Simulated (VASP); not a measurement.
# Sn3Bi2O3 (P-3m1) in VASP: notebook

The runs below take Sn3Bi2O3 through single point, relaxation of cell and atoms, with PBE.

Program: VASP 6.6.1. These are calculated values, not measurements. Logs are shortened: lines on timing, memory, paths and dates and some standing lists are left out, and cuts for length are marked.

### Step 1. The cell of the first run

The structure is trigonal, space group P-3m1 (No. 164). The conventional cell has a = 6.088 Å, b = 6.088 Å, c = 10.008 Å, α = 90.00°, β = 90.00°, γ = 120.00°. Within 4.0 Å of Sn (site symmetry 2/m) lie 4 Sn at 3.04 Å. Bi (site symmetry 3m) has 3 O at 2.04 Å within 2.7 Å. O (site symmetry 2/m) has 2 Bi at 2.04 Å within 2.7 Å.

The cell was generated, and may not be a known phase.

### Step 2. Single point, PBE

Contents of INCAR:

```
ALGO = Normal
EDIFF = 1E-6
ENCUT = 520
GGA = PE
ISIF = 2
ISMEAR = 0
LASPH = T
LCHARG = F
LREAL = F
LWAVE = F
NBANDS = 55
NELM = 80
PREC = Accurate
SIGMA = 0.15
```

Contents of KPOINTS:

```
k-points
0
Gamma
  3 3 2
```

Contents of POSCAR:

```
Sn3Bi2O3
1.0
    6.0881201676     -0.0000000037      0.0000000000
   -3.0440600806      5.2724667282      0.0000000000
    0.0000000000      0.0000000000     10.0079938070
Sn Bi O
3 2 3
Direct
    0.5000000000      0.0000000000      0.0000000000
    0.0000000000      0.5000000000      0.0000000000
    0.5000000000      0.5000000000      0.0000000000
    0.3333333333      0.6666666667      0.3958372161
    0.6666666667      0.3333333333      0.6041627839
    0.5000000000      0.0000000000      0.5000000000
    0.0000000000      0.5000000000      0.5000000000
    0.5000000000      0.5000000000      0.5000000000
```

Potentials or basis: VASP PAW PBE potentials, release 64 (Sn_d, Bi_d, O).

The run is started by

```bash
> cat potpaw_PBE.64/Sn_d/POTCAR potpaw_PBE.64/Bi_d/POTCAR potpaw_PBE.64/O/POTCAR > POTCAR
> mpirun -np 1 vasp_std > vasp.out
```

OUTCAR:

```text
EDIFF = 1E-6
   ENCUT = 520
   GGA = PE
   ISIF = 2
   ISMEAR = 0
   LASPH = T
   LREAL = F
   NELM = 80
   PREC = Accurate

 ion  position               nearest neighbor table
   1  0.500  0.000  0.000-   2 3.04   2 3.04   3 3.04   3 3.04
   2  0.000  0.500  0.000-   1 3.04   1 3.04   3 3.04   3 3.04
   3  0.500  0.500  0.000-   1 3.04   1 3.04   2 3.04   2 3.04
   4  0.333  0.667  0.396-   6 2.04   7 2.04   8 2.04
   5  0.667  0.333  0.604-   6 2.04   7 2.04   8 2.04
   6  0.500  0.000  0.500-   4 2.04   5 2.04
   7  0.000  0.500  0.500-   4 2.04   5 2.04
   8  0.500  0.500  0.500-   4 2.04   5 2.04

  LATTYP: Found a hexagonal cell.
 ALAT       =     6.0881201676
 C/A-ratio  =     1.6438561545

  Lattice vectors:

 A1 = (   6.0881201676,  -0.0000000037,   0.0000000000)
 A2 = (  -3.0440600806,   5.2724667282,   0.0000000000)
 A3 = (   0.0000000000,   0.0000000000,  10.0079938070)

Analysis of symmetry for initial positions (statically):
=====================================================================
 Subroutine PRICEL returns:
 Original cell was already a primitive cell.

 Routine SETGRP: Setting up the symmetry group for a
 hexagonal supercell.

 Subroutine GETGRP returns: Found 12 space group operations
 (whereof 12 operations were pure point group operations)
 out of a pool of 24 trial point group operations.

The static configuration has the point symmetry D_3d.

Analysis of symmetry for dynamics (positions and initial velocities):
=====================================================================
 Subroutine PRICEL returns:
 Original cell was already a primitive cell.

 Routine SETGRP: Setting up the symmetry group for a
 hexagonal supercell.

 Subroutine GETGRP returns: Found 12 space group operations
 (whereof 12 operations were pure point group operations)
 out of a pool of 24 trial point group operations.

The dynamic configuration has the point symmetry D_3d.

 Subroutine INISYM returns: Found 12 space group operations
 (whereof 12 operations are pure point group operations),
 and found     1 'primitive' translations

----------------------------------------------------------------------------------------

                                     Primitive cell

  volume of cell :     321.2507

  direct lattice vectors                    reciprocal lattice vectors
     6.088120168 -0.000000004  0.000000000     0.164254314  0.094832272  0.000000000
    -3.044060081  5.272466728  0.000000000     0.000000000  0.189664544  0.000000000
     0.000000000  0.000000000 10.007993807     0.000000000  0.000000000  0.099920126

  length of vectors
     6.088120168  6.088120168 10.007993807     0.189664544  0.189664544  0.099920126

  position of ions in fractional coordinates (direct lattice)
     0.500000000  0.000000000  0.000000000
     1.000000000  0.500000000  0.000000000
     0.500000000  0.500000000  0.000000000
     0.333333333  0.666666667  0.395837216
     0.666666667  0.333333333  0.604162784
     0.500000000  0.000000000  0.500000000
     1.000000000  0.500000000  0.500000000
     0.500000000  0.500000000  0.500000000

  ion indices of the primitive-cell ions
   primitive index   ion index
                 1           1
                 2           2
                 3           3
                 4           4
                 5           5
                 6           6
                 7           7
                 8           8

----------------------------------------------------------------------------------------

 KPOINTS: k-points

Automatic generation of k-mesh.
 Grid dimensions read from file:
 generate k-points for:    3    3    2

 Generating k-lattice:

  Cartesian coordinates                     Fractional coordinates (reciprocal lattice)
     0.054751438  0.031610757  0.000000000     0.333333333 -0.000000000  0.000000000
     0.000000000  0.063221515  0.000000000     0.000000000  0.333333333  0.000000000
     0.000000000  0.000000000  0.049960063     0.000000000  0.000000000  0.500000000

  Length of vectors
     0.063221515  0.063221515  0.049960063

  Shift w.r.t. Gamma in fractional coordinates (k-lattice)
     0.000000000  0.000000000  0.000000000

 Subroutine IBZKPT returns following result:
 ===========================================

 Found      6 irreducible k-points:

 Following reciprocal coordinates:
            Coordinates               Weight
  0.000000  0.000000  0.000000      1.000000
  0.333333 -0.000000  0.000000      6.000000
  0.333333  0.333333  0.000000      2.000000
  0.000000  0.000000  0.500000      1.000000
  0.333333 -0.000000  0.500000      6.000000
  0.333333  0.333333  0.500000      2.000000
   k-points           NKPTS =      6   k-points in BZ     NKDIM =      6   number of bands    NBANDS=     55
   number of dos      NEDOS =    301   number of ions     NIONS =      8
   total plane-waves  NPLWV = 184320
   dimension x,y,z NGX =    48 NGY =   48 NGZ =   80
   dimension x,y,z NGXF=    96 NGYF=   96 NGZF=  160
   ions per type =               3   2   3
   NGX,Y,Z   is equivalent  to a cutoff of  13.11, 13.11, 13.29 a.u.
   NGXF,Y,Z  is equivalent  to a cutoff of  26.21, 26.21, 26.58 a.u.
 SYSTEM =  unknown system
   PREC   = accura    normal or accurate (medium, high low for compatibility)
   ISTART =      0    job   : 0-new  1-cont  2-samecut
   ICHARG =      2    charge: 1-file 2-atom 10-const
   ISPIN  =      1    spin polarized calculation?
   LNONCOLLINEAR =      F non collinear calculations
   LSORBIT =      F    spin-orbit coupling
   LASPH  =      T    aspherical Exc in radial PAW
   ENCUT  =  520.0 eV  38.22 Ry    6.18 a.u.  11.32 11.32 18.61*2*pi/ulx,y,z
   NELM   =     80;   NELMIN=  2; NELMDL= -5     # of ELM steps
   EDIFF  = 0.1E-05   stopping-criterion for ELM
   LREAL  =      F    real-space projection
   EDIFFG = 0.1E-04   stopping-criterion for IOM
   NSW    =      0    number of steps for IOM
   IBRION =     -1    ionic relax: 0-MD 1-quasi-New 2-CG
   NFREE  =      0    steps in history (QN), initial steepest desc. (CG)
   ISIF   =      2    stress and relaxation
   ISYM   =      2    0-nonsym 1-usesym 2-fastsym
   POTIM  = 0.5000    time-step for ionic-motion
   TEBEG  =    0.0;   TEEND  =   0.0 temperature during run
   PSTRESS=    0.0 pullay stress
   NELECT =      90.0000    total number of electrons
   NUPDOWN=      -1.0000    fix difference up-down
   EMIN   =  10.00;   EMAX   =-10.00  energy-range for DOS
   EFERMI =   0.00;   METHOD = LEGACY
   ISMEAR =     0;   SIGMA  =   0.15  broadening in eV -4-tet -1-fermi 0-gaus
   EFERMI_NEDOS =   21; number of points for ismear=-14 and -15
   IALGO  =     38    algorithm
   IMIX   =      4    mixing-type and parameters
     AMIX     =   0.40;   BMIX     =  1.00
     AMIX_MAG =   1.60;   BMIX_MAG =  1.00
  volume/ion in A,a.u.               =      40.16       270.99
  Fermi-wavevector in a.u.,A,eV,Ry     =   1.071209  2.024292 15.612538  1.147489
  Thomas-Fermi vector in A             =   2.206943
   LORBIT       =      0    0 simple, 1 ext, 2 COOP (PROOUT), +10 PAW based schemes
   GGA     = PE    functional components
   LHFCALC =     F    Hartree Fock is set to
   AEXX    =    0.0000 exact exchange contribution
   IVDW    =     0    specifies the selected vdW correction
   LEPSILON=     F    determine dielectric tensor
   LRPA    =     F    only Hartree local field effects (RPA)
 non-spin polarized calculation
 Gauss-broadening in eV      SIGMA  =   0.15
  energy-cutoff  :      520.00
  volume of cell :      321.25
 maximum number of plane-waves:      8676
 NGX is ok and might be reduce to    48

 number of electron      89.9999991 magnetization

 Free energy of the ion-electron system (eV)
  ---------------------------------------------------
  ext. energy  EPLUGINS =         0.00000000
  ---------------------------------------------------
  free energy    TOTEN  =       -36.12347476 eV

  energy without entropy =      -36.02800158  energy(sigma->0) =      -36.07573817

 E-fermi :   1.2320     XC(G=0):  -6.8122

 val. band max:        1.0936225571   @ k =   0.3333   0.3333   0.5000
 cond. band min:       1.2554890716   @ k =   0.3333  -0.0000   0.0000
 fundamental gap:      0.1618665145
 Fermi energy:         1.2319547895

 k-point     1 :       0.0000    0.0000    0.0000
  band No.  band energies     occupation
      1     -21.4408      2.00000
      2     -21.4408      2.00000
      3     -21.1236      2.00000
      4     -21.1236      2.00000
      5     -20.9490      2.00000
      6     -20.9490      2.00000
[... 47 lines left out ...]
     54       7.2311      0.00000
     55       7.2370      0.00000

 k-point     2 :       0.3333   -0.0000    0.0000
  band No.  band energies     occupation
      1     -21.4406      2.00000
      2     -21.3840      2.00000
      3     -21.2041      2.00000
      4     -21.1236      2.00000
      5     -20.9494      2.00000
      6     -20.9445      2.00000
[... 47 lines left out ...]
     54       5.5861      0.00000
     55       6.2420      0.00000

 k-point     3 :       0.3333    0.3333    0.0000
  band No.  band energies     occupation
      1     -21.4403      2.00000
      2     -21.2995      2.00000
      3     -21.2995      2.00000
      4     -21.1237      2.00000
      5     -20.9456      2.00000
      6     -20.9456      2.00000
[... 47 lines left out ...]
     54       5.7474      0.00000
     55       6.1356      0.00000

 k-point     4 :       0.0000    0.0000    0.5000
  band No.  band energies     occupation
      1     -21.4408      2.00000
      2     -21.4408      2.00000
      3     -21.1236      2.00000
      4     -21.1236      2.00000
      5     -20.9490      2.00000
      6     -20.9490      2.00000
[... 47 lines left out ...]
     54       6.1412      0.00000
     55       6.4682      0.00000

 k-point     5 :       0.3333   -0.0000    0.5000
  band No.  band energies     occupation
      1     -21.4406      2.00000
      2     -21.3840      2.00000
      3     -21.2041      2.00000
      4     -21.1236      2.00000
      5     -20.9494      2.00000
      6     -20.9445      2.00000
[... 47 lines left out ...]
     54       5.9394      0.00000
     55       6.4032      0.00000

 k-point     6 :       0.3333    0.3333    0.5000
  band No.  band energies     occupation
      1     -21.4404      2.00000
      2     -21.2995      2.00000
      3     -21.2995      2.00000
      4     -21.1237      2.00000
      5     -20.9456      2.00000
      6     -20.9456      2.00000
[... 47 lines left out ...]
     54       5.4718      0.00000
     55       5.8053      0.00000

------------------------ aborting loop because EDIFF is reached ----------------------------------------

  FORCE on cell =-STRESS in cart. coord.  units (eV):
  Direction    XX          YY          ZZ          XY          YZ          ZX
  --------------------------------------------------------------------------------------
  -------------------------------------------------------------------------------------
  Total        0.7205928      0.7205928      1.2192228     -0.0000000      0.0000000     -0.0000000
  in kB        3.5938209      3.5938209      6.0806437     -0.0000000      0.0000000     -0.0000000
  external PRESSURE =       4.4227618 kB  Pullay stress =       0.0000000 kB

 VOLUME and BASIS-vectors are now :
 -----------------------------------------------------------------------------
  energy-cutoff  :      520.00
  volume of cell :      321.25
      direct lattice vectors                 reciprocal lattice vectors
     6.088120168 -0.000000004  0.000000000     0.164254314  0.094832272  0.000000000
    -3.044060081  5.272466728  0.000000000     0.000000000  0.189664544  0.000000000
     0.000000000  0.000000000 10.007993807     0.000000000  0.000000000  0.099920126

 POSITION                                       TOTAL-FORCE (eV/Angst)
 -----------------------------------------------------------------------------------
      3.04406     -0.00000      0.00000         0.000000      0.000000      0.000000
     -1.52203      2.63623      0.00000         0.000000      0.000000      0.000000
      1.52203      2.63623      0.00000         0.000000      0.000000      0.000000
      0.00000      3.51498      3.96154         0.000000      0.000000     -0.093204
      3.04406      1.75749      6.04646        -0.000000     -0.000000      0.093204
      3.04406     -0.00000      5.00400         0.000000      0.000000      0.000000
     -1.52203      2.63623      5.00400         0.000000      0.000000      0.000000
      1.52203      2.63623      5.00400         0.000000      0.000000      0.000000
 -----------------------------------------------------------------------------------
    total drift:                               -0.000000      0.000000      0.000000

  FREE ENERGIE OF THE ION-ELECTRON SYSTEM (eV)
  ---------------------------------------------------
  free  energy   TOTEN  =       -36.1234747632 eV

  energy  without entropy=      -36.0280015761  energy(sigma->0) =      -36.07573817
```

Wall time 3.1 min (1 thread of AMD EPYC 7R43 (Zen 3), shared host); peak memory 0.45 GiB.

What came out:

```yaml
Free_energy: -36.1235 eV
Pressure: 0.4 GPa
Largest_force: 0.093 eV/Å
Band_gap_on_the_k_mesh: zero (bands 45 and 46 overlap by 0.62 eV)
```

Forces on the atoms (eV/Å):
```
Sn   0.000  0.000  0.000
Sn   0.000  0.000  0.000
Sn   0.000  0.000  0.000
Bi   0.000  0.000 -0.093
Bi   0.000  0.000  0.093
O    0.000  0.000  0.000
O    0.000  0.000  0.000
O    0.000  0.000  0.000
```

Caveat: the k points lie up to 0.40 Å⁻¹ apart, too coarse for converged energies and pressures of a metal; spin-orbit coupling is left out, which moves the levels of the heavy elements.

[end of part 1 of 2]

The gap in the log of VASP goes by the Fermi energy; the results here count the filled bands.